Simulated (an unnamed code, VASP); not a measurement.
BaTiO3 in VASP and in the unnamed code

The input INCAR:

```
  ALGO = Normal
  EDIFF = 1E-6
  EDIFFG = -0.03
  ENCUT = 520
  GGA = PE
  IBRION = 2
  ISIF = 2
  ISMEAR = 0
  ISPIN = 2
  KPAR = 4
  LASPH = T
  LCHARG = F
  LDAU = T
  LDAUJ = 0 0 0
  LDAUL = -1 2 -1
  LDAUPRINT = 1
  LDAUTYPE = 2
  LDAUU = 0 5.62 0
  LMAXMIX = 4
  LORBIT = 11
  LREAL = F
  LWAVE = F
  MAGMOM = 0 0 0 0 0 0 0 0 0 0
  NELM = 150
  NSW = 80
  PREC = Accurate
  SIGMA = 0.0138
```

Contents of KPOINTS:

```
k-points
0
Gamma
  3 3 5
```

Contents of POSCAR:

```
BaTiO3
1.0
   -4.0604739500     -4.0500052700      0.0000000000
   -4.0395568100      4.0500052700      0.0000000000
   -0.0104585700     -0.0104383400     -4.0499850400
Ba Ti O
2 2 6
Direct
    0.0000000000      0.0000000000      0.0000000000
    0.5000000000      0.5000000000      0.0000000000
    0.5140000000      0.0000000000      0.5140000000
    0.0140000000      0.5000000000      0.5140000000
    0.9916000000      0.5000000000      0.9815000000
    0.4916000000      0.0000000000      0.9815000000
    0.7365500000      0.2449500000      0.4916000000
    0.2365500000      0.7449500000      0.4916000000
    0.7365500000      0.7550500000      0.4916000000
    0.2365500000      0.2550500000      0.4916000000
```

Input for the unnamed code:

```yaml
crystal:
  lattice:
    - [4.06047395, 4.05000527, 0.0]
    - [4.03955681, -4.05000527, 0.0]
    - [0.01045857, 0.01043834, 4.04998504]
  atoms:
    - { symbol: Ba, position: [0.0, 0.0, 0.0] }
    - { symbol: Ba, position: [0.5, 0.5, 0.0] }
    - { symbol: Ti, position: [0.486, 0.0, 0.486] }
    - { symbol: Ti, position: [0.986, 0.5, 0.486] }
    - { symbol: O, position: [0.0084, 0.5, 0.0185] }
    - { symbol: O, position: [0.5084, 0.0, 0.0185] }
    - { symbol: O, position: [0.26345, 0.75505, 0.5084] }
    - { symbol: O, position: [0.76345, 0.25505, 0.5084] }
    - { symbol: O, position: [0.26345, 0.24495, 0.5084] }
    - { symbol: O, position: [0.76345, 0.74495, 0.5084] }
kpoints:
  mp_grid: { grid: [3, 3, 5], shift: [0, 0, 0] }
magnetization:
  spin_polarized: true
scf:
  occupations: { method: gaussian, width: 0.0138 }
  lower_state_search: "off"
hamiltonian:
  pseudopotentials: { kind: paw }
  xc: pbe
  hubbard:
    projectors: all-electron-ortho-atomic
    sites: [{ species: Ti, l: d, u_eff: 5.62 }]
basis:
  ecutwfc: 420
  fft_grid_basis: typed
relax:
  max_steps: 60
  f_tol: 0.03
output:
  forces: true
  stress: true
  eigenvalues: true
  bader: true
  populations: true
  elf: true
  write_potential: true
  volumetric_format: npy
  dos:
    e_range: [-12, 8]
    de: 0.05
    projected: { site_lists: { Ba: [Ba], O: [O], Ti: [Ti] } }
  write_density: true
checkpoint:
  read: saved_state
```

Alike in both runs: task relaxation of the atoms; functional PBE; k mesh 3 × 3 × 5; occupations gaussian, width 0.0138 eV; collinear spin; Hubbard terms Ti d U = 5.62 eV.

|  | VASP | unnamed code |
| --- | --- | --- |
| version | VASP 6.6.1 | unnamed code |
| potentials or method | VASP PAW PBE potentials, release 64 (Ba_sv, Ti_sv, O) | PAW plane waves |
| plane-wave cutoff (eV) | 520 | 420 |
| valence electrons in the cell | 80 | 80 |

|  | VASP | unnamed code | unnamed code less VASP |
| --- | --- | --- | --- |
| gap on the k mesh at the Fermi level, each at its own relaxed structure (eV) | 2.34 | 2.70 | +0.360 |

The programs project onto different local orbitals, so the same U acts differently, and such runs can settle in different states. The unnamed code's warnings: no starting moments, stress scf threshold loose, structure snapped to symmetry.

Neither program's run includes spin-orbit coupling.
